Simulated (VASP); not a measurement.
# BeH2 (P3_121) in VASP: notebook, part 2 of 2

VASP 6.6.1. Earlier steps stand in the parts before.

### 3 Single point, PBE

This run uses another cell than the first one, of 7.81 Å³/atom.

INCAR

```
PREC = Accurate ; ENCUT = 600
EDIFF = 1E-6 ; ISMEAR = 0
SIGMA = 0.02 ; LREAL = False
LASPH = True ; NELM = 120
ALGO = Normal ; ISIF = 2
LWAVE = False ; LCHARG = True
GGA = PE ; LELF = True
LVHAR = True ; NBANDS = 16
GGA_COMPAT = False
```

KPOINTS

```
regular mesh
0
Gamma
  6 6 6
```

POSCAR

```
BeH2
1.0
    4.2122992464      0.0000000000      0.0000000000
   -2.1061496232      3.6479581558      0.0000000000
    0.0000000000      0.0000000000      4.5766625622
Be H
3 6
Direct
    0.0000000000      0.4735639775      0.1666666667
    0.5264360225      0.5264360225      0.5000000000
    0.4735639775      0.0000000000      0.8333333333
    0.8834456881      0.6147291982      0.4007518556
    0.2687164900      0.3852708018      0.2659148111
    0.7312835100      0.1165543119      0.0674185223
    0.1165543119      0.7312835100      0.9325814777
    0.3852708018      0.2687164900      0.7340851889
    0.6147291982      0.8834456881      0.5992481444
```

Potentials or basis: VASP PAW PBE potentials, release 64 (Be, H).

Run with:

```bash
$ cat potpaw_PBE.64/Be/POTCAR potpaw_PBE.64/H/POTCAR > POTCAR
$ mpirun -np 1 vasp_std > vasp.out
```

OUTCAR:

```text
PREC = Accurate
   ENCUT = 600
   EDIFF = 1E-6
   ISMEAR = 0
   LREAL = False
   LASPH = True
   NELM = 120
   ISIF = 2
   GGA = PE

 ion  position               nearest neighbor table
   1  0.000  0.474  0.167-   4 1.43   7 1.43   6 1.43   5 1.43
   2  0.526  0.526  0.500-   5 1.43   8 1.43   4 1.43   9 1.43
   3  0.474  0.000  0.833-   9 1.43   6 1.43   7 1.43   8 1.43
   4  0.883  0.615  0.401-   1 1.43   2 1.43
   5  0.269  0.385  0.266-   2 1.43   1 1.43
   6  0.731  0.117  0.067-   3 1.43   1 1.43
   7  0.117  0.731  0.933-   1 1.43   3 1.43
   8  0.385  0.269  0.734-   2 1.43   3 1.43
   9  0.615  0.883  0.599-   3 1.43   2 1.43

  LATTYP: Found a hexagonal cell.
 ALAT       =     4.2122992464
 C/A-ratio  =     1.0864998649

  Lattice vectors:

 A1 = (   4.2122992464,   0.0000000000,   0.0000000000)
 A2 = (  -2.1061496232,   3.6479581558,   0.0000000000)
 A3 = (   0.0000000000,   0.0000000000,   4.5766625622)

Analysis of symmetry for initial positions (statically):
=====================================================================
 Subroutine PRICEL returns:
 Original cell was already a primitive cell.

 Routine SETGRP: Setting up the symmetry group for a
 hexagonal supercell.

 Subroutine GETGRP returns: Found  6 space group operations
 (whereof  2 operations were pure point group operations)
 out of a pool of 24 trial point group operations.

The static configuration has the point symmetry C_2 .
 The point group associated with its full space group is D_3 .

Analysis of symmetry for dynamics (positions and initial velocities):
=====================================================================
 Subroutine PRICEL returns:
 Original cell was already a primitive cell.

 Routine SETGRP: Setting up the symmetry group for a
 hexagonal supercell.

[... 145 lines left out ...]
   LHFCALC =     F    Hartree Fock is set to
   AEXX    =    0.0000 exact exchange contribution
   IVDW    =     0    specifies the selected vdW correction
   LEPSILON=     F    determine dielectric tensor
   LRPA    =     F    only Hartree local field effects (RPA)
 non-spin polarized calculation
 Gauss-broadening in eV      SIGMA  =   0.02
  energy-cutoff  :      600.00
  volume of cell :       70.33
 maximum number of plane-waves:      2382
 NGX is ok and might be reduce to    36
   NGX = 17   NGY = 17   NGZ = 19

 number of electron      11.9999999 magnetization

 Free energy of the ion-electron system (eV)
  ---------------------------------------------------
  ext. energy  EPLUGINS =         0.00000000
  ---------------------------------------------------
  free energy    TOTEN  =       -31.90228757 eV

  energy without entropy =      -31.90228757  energy(sigma->0) =      -31.90228757

 E-fermi :  -2.0150     XC(G=0):  -8.1395

 val. band max:       -2.1599838301   @ k =   0.0000   0.0000   0.5000
 cond. band min:       3.6842025433   @ k =   0.5000  -0.0000   0.0000
 fundamental gap:      5.8441863734
 Fermi energy:        -2.0149777835

 k-point     1 :       0.0000    0.0000    0.0000
  band No.  band energies     occupation
      1      -8.5954      2.00000
      2      -4.0136      2.00000
      3      -4.0136      2.00000
      4      -2.7636      2.00000
      5      -2.7636      2.00000
      6      -2.2427      2.00000
[... 433 lines left out ...]
      3      -3.8587      2.00000
      4      -3.4915      2.00000
      5      -2.8109      2.00000
      6      -2.6049      2.00000
[... 8 lines left out ...]
     15      11.2756      0.00000
     16      11.9271      0.00000

 [... further k-points ...]

------------------------ aborting loop because EDIFF is reached ----------------------------------------

  FORCE on cell =-STRESS in cart. coord.  units (eV):
  Direction    XX          YY          ZZ          XY          YZ          ZX
  --------------------------------------------------------------------------------------
  -------------------------------------------------------------------------------------
  Total        0.0248852      0.0248852      0.0254147      0.0000000      0.0000000     -0.0000000
  in kB        0.5669356      0.5669356      0.5789980      0.0000000      0.0000000     -0.0000000
  external PRESSURE =       0.5709564 kB  Pullay stress =       0.0000000 kB

 VOLUME and BASIS-vectors are now :
 -----------------------------------------------------------------------------
  energy-cutoff  :      600.00
  volume of cell :       70.33
      direct lattice vectors                 reciprocal lattice vectors
     4.212299246  0.000000000  0.000000000     0.237400038  0.137062976  0.000000000
    -2.106149623  3.647958156  0.000000000     0.000000000  0.274125951  0.000000000
     0.000000000  0.000000000  4.576662562     0.000000000  0.000000000  0.218499832

 POSITION                                       TOTAL-FORCE (eV/Angst)
 -----------------------------------------------------------------------------------
     -0.99740      1.72754      0.76278        -0.000881      0.001526     -0.000000
      1.10875      1.92042      2.28833        -0.000881     -0.001526      0.000000
      1.99479      0.00000      3.81389         0.001762      0.000000     -0.000000
      2.42663      2.24251      1.83411         0.002940      0.004975      0.003742
      0.32048      1.40545      1.21700         0.002940     -0.004975     -0.003742
      2.83490      0.42519      0.30855         0.002838     -0.005034      0.003742
     -1.04923      2.66769      4.26811        -0.005778     -0.000059     -0.003742
      1.05692      0.98027      3.35966        -0.005778      0.000059      0.003742
      0.72875      3.22277      2.74256         0.002838      0.005034     -0.003742
 -----------------------------------------------------------------------------------
    total drift:                               -0.000000     -0.000001      0.000000

  FREE ENERGIE OF THE ION-ELECTRON SYSTEM (eV)
  ---------------------------------------------------
  free  energy   TOTEN  =       -31.9022875713 eV

  energy  without entropy=      -31.9022875713  energy(sigma->0) =      -31.90228757
```

OSZICAR:

```text
N       E                     dE             d eps       ncg     rms          rms(c)
DAV:   1     0.266430737092E+01    0.26643E+01   -0.48970E+03  1088   0.670E+02
DAV:   2    -0.319820514865E+02   -0.34646E+02   -0.32985E+02  1440   0.119E+02
DAV:   3    -0.336054289304E+02   -0.16234E+01   -0.16193E+01  1512   0.234E+01
DAV:   4    -0.336113668595E+02   -0.59379E-02   -0.59375E-02  1248   0.152E+00
DAV:   5    -0.336113914717E+02   -0.24612E-04   -0.24612E-04  1568   0.989E-02    0.810E+00
DAV:   6    -0.324057785382E+02    0.12056E+01   -0.39745E-01  1392   0.303E+00    0.450E+00
DAV:   7    -0.318892695969E+02    0.51651E+00   -0.82167E-01  1416   0.462E+00    0.539E-01
DAV:   8    -0.319028602009E+02   -0.13591E-01   -0.40037E-02  1208   0.102E+00    0.176E-01
DAV:   9    -0.319020982819E+02    0.76192E-03   -0.80471E-04  1552   0.141E-01    0.372E-02
DAV:  10    -0.319022890341E+02   -0.19075E-03   -0.34611E-04  1344   0.102E-01    0.136E-02
DAV:  11    -0.319022869949E+02    0.20391E-05   -0.12417E-05  1496   0.181E-02    0.575E-03
DAV:  12    -0.319022875713E+02   -0.57633E-06   -0.17389E-06  1392   0.722E-03
   1 F= -.31902288E+02 E0= -.31902288E+02  d E =-.773559E-27
```

stdout:

```text
POSCAR found type information on POSCAR BeH
 POSCAR found :  2 types and       9 ions
 scaLAPACK will be used
 LDA part: xc-table for (Slater+PW92), standard interpolation
 POSCAR, INCAR and KPOINTS ok, starting setup
 FFT: planning ... GRIDC
 FFT: planning ... GRID_SOFT
 FFT: planning ... GRID
 WAVECAR not read
 entering main loop
```

It took 35 s on 1 thread of Intel Xeon 8481C, shared host; peak memory 0.22 GiB.

What came out:

| Item | Value |
| --- | --- |
| Free energy | -31.9023 eV |
| Pressure | 0.1 GPa |
| Largest force | 0.007 eV/Å |
| Band gap on the k mesh | 5.84 eV (least direct gap 6.29 eV) |

Forces on the atoms (eV/Å):
```
Be  -0.001  0.002  0.000
Be  -0.001 -0.002  0.000
Be   0.002  0.000  0.000
H    0.003  0.005  0.004
H    0.003 -0.005 -0.004
H    0.003 -0.005  0.004
H   -0.006  0.000 -0.004
H   -0.006  0.000  0.004
H    0.003  0.005 -0.004
```

A k mesh can miss the band edges.
